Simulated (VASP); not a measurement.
A run of VASP 6.6.1 is set up as follows.

Contents of INCAR:

```
SYSTEM = B3As5
PREC = Accurate
ENCUT = 500
EDIFF = 1E-6
ISMEAR = 0
SIGMA = 0.1
LREAL = .FALSE.
LASPH = .TRUE.
NELM = 120
ALGO = Normal
ISIF = 2
LWAVE = .FALSE.
LCHARG = .FALSE.
GGA = PE
NBANDS = 27
GGA_COMPAT = .FALSE.
```

File KPOINTS:

```
regular mesh
0
G
  6 6 2
  0 0 0
```

Contents of POSCAR:

```
B3As5
1.0
    3.4616344780      0.0000000000      0.0000000000
   -1.7308172390      2.9978633965      0.0000000000
    0.0000000000      0.0000000000     13.0032094752
B As
3 5
Direct
    0.3333333333      0.6666666667      0.0414322361
    0.6666666667      0.3333333333      0.2559725375
    0.0000000000      0.0000000000      0.7086983123
    0.0000000000      0.0000000000      0.9917066055
    0.3333333333      0.6666666667      0.2047401546
    0.6666666667      0.3333333333      0.4189978390
    0.3333333333      0.6666666667      0.7513372957
    0.0000000000      0.0000000000      0.5316150193
```

Potentials or basis: VASP PAW PBE potentials, release 64 (B, As).

The run is started by

```bash
$ cat potpaw_PBE.64/B/POTCAR potpaw_PBE.64/As/POTCAR > POTCAR
$ mpirun -np 1 vasp_std > vasp.out
```

**Question.** Estimate the largest force.

**Answer.** 0.208 eV/Å.

**Question.** Estimate the band gap on the k mesh.

**Answer.** Zero (bands 17 and 18 overlap by 1.49 eV).

Forces in eV/Å, atoms in the order of the input:
```
B    0.000  0.000  0.094
B    0.000  0.000 -0.084
B    0.000  0.000 -0.049
As   0.000  0.000 -0.090
As   0.000  0.000 -0.095
As   0.000  0.000  0.024
As   0.000  0.000 -0.008
As   0.000  0.000  0.208
```

The PBE single point behind this (8 atoms in its input) took 1.9 min on one MPI rank of Intel Xeon 8259CL. The host was shared, so the time is rough.
